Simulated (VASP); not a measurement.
HW8S16 (a cell with a defect): relaxation of the atoms with PBE+D3(BJ)

The system is HW8S16 (a cell with a defect).

```
CELL_PARAMETERS angstrom
6.30821 0.00000 0.00000
-3.15411 -5.46307 0.00000
0.00000 0.00000 -12.14450
ATOMIC_POSITIONS crystal
W 0.83436 0.16726 0.25236
W 0.33445 0.16725 0.25236
W 0.83437 0.66718 0.25235
W 0.33439 0.66724 0.25235
W 0.17915 0.34748 0.75285
W 0.66725 0.33364 0.75242
W 0.17482 0.82841 0.75405
W 0.65246 0.82849 0.75368
S 0.82937 0.16628 0.88339
S 0.33581 0.16619 0.88483
S 0.83793 0.66844 0.88126
S 0.33388 0.66697 0.88719
S 0.16767 0.33380 0.38214
S 0.66772 0.33390 0.38228
S 0.16767 0.83395 0.38215
S 0.66783 0.83395 0.38215
S 0.83238 0.16849 0.62134
S 0.33699 0.16851 0.62133
S 0.83237 0.66389 0.62133
S 0.33391 0.66697 0.61761
S 0.16767 0.33379 0.12257
S 0.66772 0.33390 0.12244
S 0.16767 0.83395 0.12256
S 0.66783 0.83395 0.12256
H 0.00058 0.00013 0.75076
```

This cell differs from its parent crystal: with an interstitial atom.

```yaml
Program: VASP 6.6.1
Task: relaxation of the atoms
Functional: PBE
Dispersion: D3(BJ)
Potentials_or_basis: VASP PAW PBE potentials, release 64 (W_sv, S, H)
Cutoff: 520 eV
k_mesh: 3 × 3 × 2, shifted
Occupations: gaussian, width 0.01 eV
Spin: no spin polarisation
Dipole_correction: no
Charge: 1
Further_INCAR_settings: LREAL = Auto; ALGO = Normal; EDIFF = 1e-06; IBRION = 2; EDIFFG = -0.025; NSW = 65; NELECT = 208.0
```

* Energy gained by relaxing: 5.5 meV/atom
* Ionic steps: 10
* Largest force after relaxing: 0.020 eV/Å
* Dispersion energy per atom: -0.424 eV

Forces on the atoms (eV/Å):
```
W    0.001  0.000  0.001
W   -0.001  0.000  0.001
W    0.001 -0.001  0.002
W    0.000  0.000  0.001
W   -0.008 -0.009  0.009
W   -0.002  0.006  0.004
W    0.000 -0.001  0.002
W    0.000  0.008  0.003
S    0.008 -0.005  0.004
S   -0.003 -0.002  0.003
S   -0.002  0.006 -0.001
S    0.000 -0.002 -0.001
S    0.000  0.000 -0.001
S    0.000  0.000  0.002
S    0.000  0.000 -0.001
S    0.000  0.000  0.000
S    0.003  0.004  0.002
S    0.001  0.005 -0.001
S    0.000  0.004 -0.004
S    0.000 -0.012  0.003
S    0.000  0.000 -0.001
S    0.000  0.001 -0.003
S    0.000  0.000 -0.001
S    0.000  0.000 -0.001
H    0.001  0.000 -0.020
```

Step by step:
```csv
step,energy change (eV),largest force (eV/Å),pressure (GPa)
1,0.0000,1.5886,-4.90
2,-0.0656,1.1239,-4.69
3,-0.1117,0.5745,-4.84
4,-0.1322,0.1964,-4.65
5,-0.1327,0.2630,-4.61
6,-0.1356,0.1158,-4.59
7,-0.1362,0.0649,-4.59
8,-0.1365,0.0369,-4.63
9,-0.1365,0.0255,-4.62
10,-0.1366,0.0201,-4.64
```

Final structure:
```
CELL_PARAMETERS angstrom
6.30821 0.00000 0.00000
-3.15411 -5.46307 0.00000
0.00000 0.00000 -12.14450
ATOMIC_POSITIONS crystal
W 0.83439 0.16724 0.25236
W 0.33442 0.16725 0.25236
W 0.83440 0.66724 0.25237
W 0.33441 0.66724 0.25236
W 0.17047 0.33933 0.75265
W 0.66779 0.33407 0.75258
W 0.17059 0.83107 0.75254
W 0.66203 0.83112 0.75255
S 0.83235 0.16891 0.88416
S 0.33803 0.16892 0.88416
S 0.83274 0.66389 0.88410
S 0.33433 0.66711 0.88465
S 0.16774 0.33392 0.38195
S 0.66773 0.33390 0.38191
S 0.16776 0.83389 0.38196
S 0.66769 0.83389 0.38196
S 0.83243 0.16923 0.62099
S 0.33826 0.16923 0.62096
S 0.83255 0.66360 0.62091
S 0.33418 0.66686 0.62055
S 0.16775 0.33394 0.12277
S 0.66776 0.33394 0.12282
S 0.16776 0.83388 0.12278
S 0.66771 0.83388 0.12277
H 0.00099 0.00049 0.75112
```

Levels at points of the mesh, in eV from the Fermi level:
```tsv
k point	band 102	band 103	band 104	band 105	band 106	band 107
(0.00, 0.00, 0.25)	-1.36	-1.09	-0.09	1.17	1.18	1.33
```

Run time: 24 min on 1 × NVIDIA H100 80GB with 1 thread of AMD EPYC 7R13 Processor (Zen 3), with other jobs on the host, peak memory 1.6 GiB.

Caveat: the cell carries a net charge on a neutralising background, which shifts energy and pressure; the cell differs from its parent crystal (with an interstitial atom); the cell is charged against a uniform background, so pressure and absolute levels hang on convention; spin-orbit coupling is left out, which moves the levels of the heavy elements.
